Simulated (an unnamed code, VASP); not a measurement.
**One calculation of Re, two programs**

The input POSCAR:

```
Re
1.0
    2.7598270443      0.0000000000      0.0000000000
   -1.3799135221      2.3900803304      0.0000000000
    0.0000000000      0.0000000000      4.4572270891
Re
2
Direct
    0.3333333333      0.6666666667      0.2500000000
    0.6666666667      0.3333333333      0.7500000000
```

The input INCAR.step1:

```
SYSTEM = Re
ALGO = Normal
EDIFF = 1E-4
ENCUT = 520
GGA = PE
ISMEAR = 1
LASPH = .TRUE.
LCHARG = .FALSE.
LREAL = .FALSE.
LWAVE = .TRUE.
NBANDS = 14
NELM = 100
PREC = Accurate
SIGMA = 0.01
```

The input INCAR.step2:

```
SYSTEM = Re
ALGO = Normal
EDIFF = 1E-7
ENCUT = 520
ISIF = 2
ISMEAR = 1
ISTART = 1
LASPH = .TRUE.
LCHARG = .FALSE.
LMIXTAU = .TRUE.
LREAL = .FALSE.
LWAVE = .FALSE.
METAGGA = R2SCAN
NBANDS = 14
NELM = 100
PREC = Accurate
SIGMA = 0.01
```

File KPOINTS:

```
k-points
0
G
  13 13 7
  0 0 0
```

Input for the unnamed code:

```yaml
crystal:
  lattice:
    - [2.7598270443, 0.0, 0.0]
    - [-1.3799135221, 2.3900803304, 0.0]
    - [0.0, 0.0, 4.4572270891]
  atoms:
    - { symbol: Re, position: [0.3333333333, 0.6666666667, 0.25] }
    - { symbol: Re, position: [0.6666666667, 0.3333333333, 0.75] }
hamiltonian:
  xc: r2scan
  pseudopotentials:
    kind: paw
    paw:
      Re: "pseudopotentials/Re.paw"
basis:
  ecutwfc: 500
  fft_grid_basis: typed
kpoints:
  mp_grid: { grid: [13, 13, 7], shift: [0, 0, 0] }
magnetization:
  spin_polarized: false
scf:
  occupations: { method: cold, width: 0.01 }
  lower_state_search: "off"
output:
  stress: true
```

Alike in both runs: task single point; functional r2SCAN; k mesh 13 × 13 × 7; no spin polarisation.

|  | VASP | unnamed code |
| --- | --- | --- |
| version | VASP 6.6.1 | unnamed code |
| potentials or method | VASP PAW PBE potentials, release 64 (Re) | plane waves (500 eV) with PAW, scalar-relativistic |
| plane-wave cutoff (eV) | 520 | 500 |
| occupations | methfessel-paxton of order 1, width 0.01 eV | cold, width 0.01 eV |
| valence electrons in the cell | 14 | 30 |

```csv
,VASP,unnamed code,unnamed code less VASP
pressure (GPa),-0.1,-0.2,-0.09
"traceless stress, the component that is largest in VASP (GPa)",-0.15,-0.08,+0.069
```

VASP's potentials were made for PBE, not for r2SCAN. VASP's potentials hold 14 valence electrons a cell and the unnamed code's 30, so a difference there can come from the potentials and not from the codes.

Neither program's run includes spin-orbit coupling.

Cost of the runs:

|  | unnamed code | VASP |
| --- | --- | --- |
| wall time | 3.1 s | not given |
| run on | 2 threads | 1 core |
| processor | Arm Neoverse V1 | Intel Xeon 6975P-C (Granite Rapids) |
| launch command | `dft run input.yaml --threads 2 --pin off --max-ram 5120MiB --backend cpu --events-out ev --progress --plain --runs-dir out` | `mpirun -np 1 vasp_std > vasp.out` |

Each time is that of a single run on a host shared with other jobs, which can slow it. A run may also have computed things that aren't shown. The unnamed code was a development build.
